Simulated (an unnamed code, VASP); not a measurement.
**One calculation of Ge, two programs**

```xyz
2
Lattice="-2.5588 2.5588 1.4009 2.5588 -2.5588 1.4009 2.5588 2.5588 -1.4009" Properties=species:S:1:pos:R:3 pbc="T T T"
Ge    2.5588    0.0000    0.7004
Ge    0.0000    0.0000    1.4009
```

Alike in both runs: functional PBEsol; k mesh 12 × 12 × 12; no spin polarisation.

The unnamed code relaxed the structure, and its values are those at the end. VASP's run is a single point on that final structure, the one shown.

|  | VASP | unnamed code |
| --- | --- | --- |
| version | VASP 6.6.1 | unnamed code |
| potentials or method | VASP PAW PBE potentials, release 64 (Ge_d), cutoff 520 eV | plane waves, PAW |
| occupations | methfessel-paxton of order 1, width 0.1 eV | cold, width 0.1 eV |
| valence electrons in the cell | 28 | 28 |

|  | VASP | unnamed code | unnamed code less VASP |
| --- | --- | --- | --- |
| pressure (GPa) | -0.1 | 0.0 | +0.09 |

VASP's potentials were made for PBE, not for PBEsol.

How long it took:

- unnamed code: 35 s of wall time on 1 thread of an Arm Neoverse V1.

Each run was timed once on a host shared with other jobs, which can slow it. The unnamed code's time covers its whole relaxation, of 5 steps. The unnamed code was a development build.
